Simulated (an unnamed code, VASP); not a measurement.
# GaN in VASP and in the unnamed code

Contents of INCAR:

```
SYSTEM = GaN
PREC = Accurate ; ENCUT = 520
EDIFF = 1E-7 ; ISMEAR = 0
SIGMA = 0.05 ; LREAL = .False.
LASPH = .True. ; NELM = 60
ALGO = Normal ; ISIF = 2
LWAVE = .False. ; LCHARG = .True.
GGA = PE ; LELF = .True.
LVHAR = .True. ; NBANDS = 26
```

The input KPOINTS:

```
regular mesh
0
Gamma
  12 12 6
  0 0 0
```

Contents of POSCAR:

```
GaN
1.0
    3.2184289119      0.0000000000      0.0000000000
   -1.6092144560      2.7872411979      0.0000000000
    0.0000000000      0.0000000000      5.2430304311
Ga N
2 2
Direct
    0.3333333333      0.6666666667      1.0229728605
    0.6666666667      0.3333333333      0.4752905129
    0.3333333333      0.6666666667      0.3780104699
    0.6666666667      0.3333333333      0.8737261567
```

Input for the unnamed code:

```yaml
crystal:
  lattice:
    - [3.2184289119, 0.0, 0.0]
    - [-1.609214456, 2.7872411979, 0.0]
    - [0.0, 0.0, 5.2430304311]
  atoms:
    - { symbol: Ga, position: [0.3333333333, 0.6666666667, 1.0229728605] }
    - { symbol: Ga, position: [0.6666666667, 0.3333333333, 0.4752905129] }
    - { symbol: "N", position: [0.3333333333, 0.6666666667, 0.3780104699] }
    - { symbol: "N", position: [0.6666666667, 0.3333333333, 0.8737261567] }
basis:
  ecutwfc: 420
kpoints:
  mp_grid: { grid: [12, 12, 6] }
hamiltonian:
  xc: pbe
scf:
  occupations: { method: gaussian, width: 0.05 }
output:
  forces: true
  stress: true
  eigenvalues: true
```

Change from the starting cell: mode 6 (319.1 1/cm) frozen in, largest displacement +0.125 Å.

Alike in both runs: task single point; functional PBE; k mesh 12 × 12 × 6; occupations gaussian, width 0.05 eV; no spin polarisation.

|  | VASP | unnamed code |
| --- | --- | --- |
| version | VASP 6.6.1 | unnamed code |
| potentials or method | VASP PAW PBE potentials, release 64 (Ga_d, N), cutoff 520 eV | scalar-relativistic, plane waves, PAW |
| valence electrons in the cell | 36 | 36 |

|  | VASP | unnamed code | unnamed code less VASP |
| --- | --- | --- | --- |
| gap on the k mesh at the Fermi level (eV) | 1.09 | 1.09 | +0.005 |
| least direct gap on the mesh (eV) | 1.09 | 1.09 | +0.005 |
| pressure (GPa) | 2.0 | 2.0 | -0.05 |
| traceless stress, the component that is largest in VASP (GPa) | 1.11 | 1.15 | +0.036 |
| rms of the force components (eV/Å) | 1.371 | 1.372 | +0.0011 |

Atom by atom the forces differ by 0.007 eV/Å (rms over components).

Time and hardware:

|  | VASP | unnamed code |
| --- | --- | --- |
| wall time | not given | 1.5 s |
| run on | 1 core | 2 threads |
| processor | AMD EPYC 7R13 | AMD EPYC 9R45 (Zen 5) |
| launch command | `mpirun -np 1 vasp_std > vasp.out` | `dft run input.yaml --threads 2 --pin off --max-ram 5120MiB --backend cpu --events-out ev --progress --plain --runs-dir out` |

Each run was timed once on a shared host, so it is rough. A run may also have computed things that aren't shown. The unnamed code was a development build.
